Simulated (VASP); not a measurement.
A run of VASP 6.6.1:

File INCAR:

```
SYSTEM = GdHO2
PREC = Accurate
ENCUT = 520
EDIFF = 1E-6
ISMEAR = 0
SIGMA = 0.1
LREAL = .False.
LASPH = .True.
NELM = 200
ALGO = Normal
ISIF = 2
LWAVE = .False.
LCHARG = .False.
ISPIN = 2
MAGMOM = 7.47 7.47 7.47 7.47 0 0 0 0 0 0 0 0 0 0 0 0
LORBIT = 11
LMAXMIX = 6
GGA = PS
NBANDS = 80
GGA_COMPAT = .False.
```

File KPOINTS:

```
Automatic mesh
0
Gamma
  1 1 1
  0 0 0
```

File POSCAR:

```
GdHO2
1.0
    6.0467850686      0.0000000000      0.0000000000
    0.0000000000      6.0467850686      0.0000000000
    0.0000000000      0.0000000000      6.0467850686
Gd H O
4 4 8
Direct
    0.4556312104      0.6431616067      0.5831854382
    0.8614804298      0.6105454317      0.9176613584
    0.8923912358      0.0354342014      0.3961157827
    0.2902375362      0.0571341624      0.9326746256
    0.9788206349      0.8686184378      0.8060919885
    0.1216965696      0.5586474402      0.3097993361
    0.7759161185      0.2226340088      0.7858575997
    0.5400363934      0.2329239396      0.2942743921
    0.0130464369      0.2884471633      0.1245832275
    0.2584528774      0.0761480679      0.5958023907
    0.0999754404      0.6871534134      0.2558250347
    0.7360605594      0.7991099312      0.5874276925
    0.5027985889      0.2988177981      0.1693627255
    0.8132739868      0.3507233970      0.6728004971
    0.9358880688      0.9893902185      0.9552198291
    0.5333085207      0.7755274823      0.9025475419
```

Potentials or basis: VASP PAW PBE potentials, release 64 (Gd, H, O).

The run is started by

```sh
$ cat potpaw_PBE.64/Gd/POTCAR potpaw_PBE.64/H/POTCAR potpaw_PBE.64/O/POTCAR > POTCAR
$ mpirun -np 1 vasp_gam > vasp.out
```

Hardware: 1 thread of Intel Xeon 8481C (shared host).

Task: How long does it take, and how much memory?

Result: It took 22 min on 1 thread of Intel Xeon 8481C (shared host), peak memory 0.43 GiB. Counts: scf iterations 156, k points 1.
